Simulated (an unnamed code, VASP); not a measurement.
**HfS2: VASP beside the unnamed code**

The input INCAR:

```
ALGO     = Normal         # electronic algorithm
DIPOL    = 0.5 0.5 0.500
EDIFF    = 1E-6           # SCF threshold, eV
ENCUT    = 400            # plane-wave cutoff, eV
GGA      = PE             # functional
GGA_COMPAT= False        
IDIPOL   = 3            
ISIF     = 2              # what is computed and relaxed
ISMEAR   = 0              # smearing method
IVDW     = 12             # dispersion correction
LASPH    = True           # aspherical terms in the spheres
LCHARG   = False          # write CHGCAR
LDIPOL   = True         
LREAL    = False          # projectors in reciprocal space
LWAVE    = False          # write WAVECAR
NBANDS   = 18             # bands
NELM     = 120            # most SCF steps
NELMDL   = -8           
PREC     = Accurate       # precision mode
SIGMA    = 0.02           # smearing width, eV
```

File KPOINTS:

```
k-points
0
Gamma
  9 9 1
```

POSCAR

```
HfS2
1.0
    3.6910000000      0.0000000000      0.0000000000
   -1.8455000000      3.1964997654      0.0000000000
    0.0000000000      0.0000000000     32.0000000000
Hf S
1 2
Direct
    0.0000000000      0.0000000000      0.5000000000
    0.3333333333      0.6666666667      0.5490312500
    0.6666666667      0.3333333333      0.4509687500
```

Input for the unnamed code:

```yaml
crystal:
  lattice:
    - [3.691, 0.0, 0.0]
    - [-1.8455, 3.1964997654, 0.0]
    - [0.0, 0.0, 32.0]
  atoms:
    - { symbol: Hf, position: [0.0, 0.0, 0.5] }
    - { symbol: S, position: [0.3333333333, 0.6666666667, 0.54903125] }
    - { symbol: S, position: [0.6666666667, 0.3333333333, 0.45096875] }
  periodic: [true, true, false]
basis:
  ecutwfc: 420
kpoints:
  mp_grid: { grid: [9, 9, 1] }
hamiltonian:
  xc: pbe
  pseudopotentials: { kind: paw, paw: { folder: soft_1 } }
  dispersion: d3bj
scf:
  occupations: { method: gaussian, width: 0.02 }
output:
  forces: true
  stress: true
  eigenvalues: true
```

Alike in both runs: task single point; functional PBE; dispersion D3(BJ); k mesh 9 × 9 × 1; occupations gaussian, width 0.02 eV; no spin polarisation.

|  | VASP | unnamed code |
| --- | --- | --- |
| version | VASP 6.6.1 | unnamed code |
| potentials or method | VASP PAW PBE potentials, release 64 (Hf_pv, S), cutoff 400 eV | scalar-relativistic, plane waves, PAW |
| valence electrons in the cell | 22 | 38 |

|  | VASP | unnamed code | unnamed code less VASP |
| --- | --- | --- | --- |
| gap on the k mesh at the Fermi level (eV) | 1.07 | 1.07 | -0.004 |
| least direct gap on the mesh (eV) | 2.00 | 2.00 | +0.003 |
| rms of the force components (eV/Å) | 0.757 | 0.728 | -0.0294 |

Atom by atom the forces differ by 0.029 eV/Å (rms over components). VASP's potentials hold 22 valence electrons a cell and the unnamed code's 38, so a difference there can come from the potentials and not from the codes.

Spin-orbit coupling is off throughout.

Run times:

|  | VASP | unnamed code |
| --- | --- | --- |
| wall time | not given | 6.1 s |
| run on | 1 core | 1 thread |
| processor | Intel Xeon 6975P-C | Arm Neoverse V2 |
| launch command | `mpirun -np 1 vasp_std > vasp.out` | `dft run input.yaml --threads 1 --pin off --max-ram 3072MiB --backend cpu --events-out ev --progress --plain --runs-dir out` |

Each run was timed once on a shared host, so it is rough. A time includes anything else that the run computed. The unnamed code was a development build. These times show the scale of the cost.
